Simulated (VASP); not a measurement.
A run of VASP 6.6.1:

INCAR

```
PREC = Accurate
ENCUT = 600
EDIFF = 1E-6
ISMEAR = 0
SIGMA = 0.2
LREAL = F
LASPH = T
NELM = 120
ALGO = Normal
ISIF = 2
LWAVE = F
LCHARG = T
GGA = PE
LELF = T
LVHAR = T
NBANDS = 21
GGA_COMPAT = F
```

File KPOINTS:

```
regular mesh
0
Gamma
  4 4 3
```

Contents of POSCAR:

```
BeTe4
1.0
    6.0485782416      0.0000000032      0.0000000000
   -3.0242891236      5.2382224124      0.0000000000
    0.0000000000      0.0000000000      6.3707963112
Be Te
1 4
Direct
    0.0000000000      0.0000000000      0.2819505158
    0.8331582772      0.1668417228      0.5606897323
    0.8331582772      0.6663165544      0.5606897323
    0.3336834456      0.1668417228      0.5606897323
    0.6666666667      0.3333333333      1.0341341374
```

Potentials or basis: VASP PAW PBE potentials, release 64 (Be, Te).

Launch:

```sh
$ cat potpaw_PBE.64/Be/POTCAR potpaw_PBE.64/Te/POTCAR > POTCAR
$ mpirun -np 1 vasp_std > vasp.out
```

Hardware: 1 thread of Intel Xeon 8481C (shared host).

Question: How long does it take, and how much memory?

Answer: It took 55 s on 1 thread of Intel Xeon 8481C, on a shared host, peak memory 0.35 GiB. Counts: scf iterations 14, k points 9.
